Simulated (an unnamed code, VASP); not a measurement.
ZrSi2O6 in VASP and in the unnamed code

File INCAR:

```
PREC     = Accurate       # precision mode
ENCUT    = 600            # plane-wave cutoff, eV
EDIFF    = 1E-7           # SCF threshold, eV
ISMEAR   = 0              # smearing method
SIGMA    = 0.02           # smearing width, eV
LREAL    = False          # projectors in reciprocal space
LASPH    = True           # aspherical terms in the spheres
NELM     = 120            # most SCF steps
ALGO     = Normal         # electronic algorithm
ISIF     = 3              # what is computed and relaxed
LWAVE    = False          # write WAVECAR
LCHARG   = False          # write CHGCAR
GGA      = PE             # functional
IBRION   = 2              # ionic algorithm
NSW      = 100            # ionic steps
EDIFFG   = -0.01          # ionic threshold
GGA_COMPAT= False        
NELMIN   = 4
```

The input KPOINTS:

```
Automatic mesh
0
Gamma
  6 6 4
```

Contents of POSCAR:

```
ZrSi2O6
1.0
    4.9866859371     -2.5056330020      0.0000000000
    4.9866859371      2.5056330020      0.0000000000
   -0.1821574516      0.0000000000      5.8969601382
Zr Si O
1 2 6
Direct
    0.5421414677      0.4578585323      0.5000000000
    0.9861658707      0.5192861995      0.1546361159
    0.4807138005      0.0138341293      0.8453638841
    0.8749544464      0.3712438123      0.3160815867
    0.1539641699      0.3061297761      0.9309710625
    0.6287561877      0.1250455536      0.6839184133
    0.2081966234      0.5685111593      0.2969765931
    0.6938702239      0.8460358301      0.0690289375
    0.4314888407      0.7918033766      0.7030234069
```

Input for the unnamed code:

```yaml
crystal:
  lattice:
    - [4.9866859371, -2.505633002, 0.0]
    - [4.9866859371, 2.505633002, 0.0]
    - [-0.1821574516, 0.0, 5.8969601382]
  atoms:
    - { symbol: Zr, position: [0.5421414677, 0.4578585323, 0.5] }
    - { symbol: Si, position: [0.9861658707, 0.5192861995, 0.1546361159] }
    - { symbol: Si, position: [0.4807138005, 0.0138341293, 0.8453638841] }
    - { symbol: O, position: [0.8749544464, 0.3712438123, 0.3160815867] }
    - { symbol: O, position: [0.1539641699, 0.3061297761, 0.9309710625] }
    - { symbol: O, position: [0.6287561877, 0.1250455536, 0.6839184133] }
    - { symbol: O, position: [0.2081966234, 0.5685111593, 0.2969765931] }
    - { symbol: O, position: [0.6938702239, 0.8460358301, 0.0690289375] }
    - { symbol: O, position: [0.4314888407, 0.7918033766, 0.7030234069] }
basis:
  ecutwfc: 420
kpoints:
  mp_grid: { grid: [6, 6, 4] }
hamiltonian:
  xc: pbe
scf:
  occupations: { method: gaussian, width: 0.02 }
output:
  forces: true
  stress: true
  eigenvalues: true
relax:
  adjacent_minimum: "off"
  f_tol: 0.01
  max_steps: 80
  cell: { stress_tol: 0.05 }
```

Change from the starting cell: the structure that the rattled cell fell into.

Alike in both runs: task relaxation of cell and atoms; functional PBE; k mesh 6 × 6 × 4; occupations gaussian, width 0.02 eV; no spin polarisation.

```csv
,VASP,unnamed code
version,VASP 6.6.1,unnamed code
potentials or method,"VASP PAW PBE potentials, release 64 (Zr_sv, Si, O)","scalar-relativistic, plane waves, PAW"
plane-wave cutoff (eV),600,420
valence electrons in the cell,56,56
```

|  | VASP | unnamed code | unnamed code less VASP |
| --- | --- | --- | --- |
| gap on the k mesh at the Fermi level, each at its own relaxed structure (eV) | 5.18 | 5.16 | -0.016 |
| relaxed volume (Å³/atom) | 16.26 | 16.36 | +0.096 |
| relaxed length of the cell vector where the two differ most in proportion (Å) | 5.884 | 5.898 | +0.0140 |

How long it took:

- unnamed code: 133 s of wall time on 1 thread of an Intel Xeon at 2.7 GHz, started by `dft run input.yaml --threads 1 --pin off --max-ram 2560MiB --backend cpu --events-out ev --progress --plain --runs-dir out`.

Each run was timed once on a shared host, so it is rough. The unnamed code's time covers its whole relaxation, of 4 steps. The unnamed code was a development build. These times show the scale of the cost.
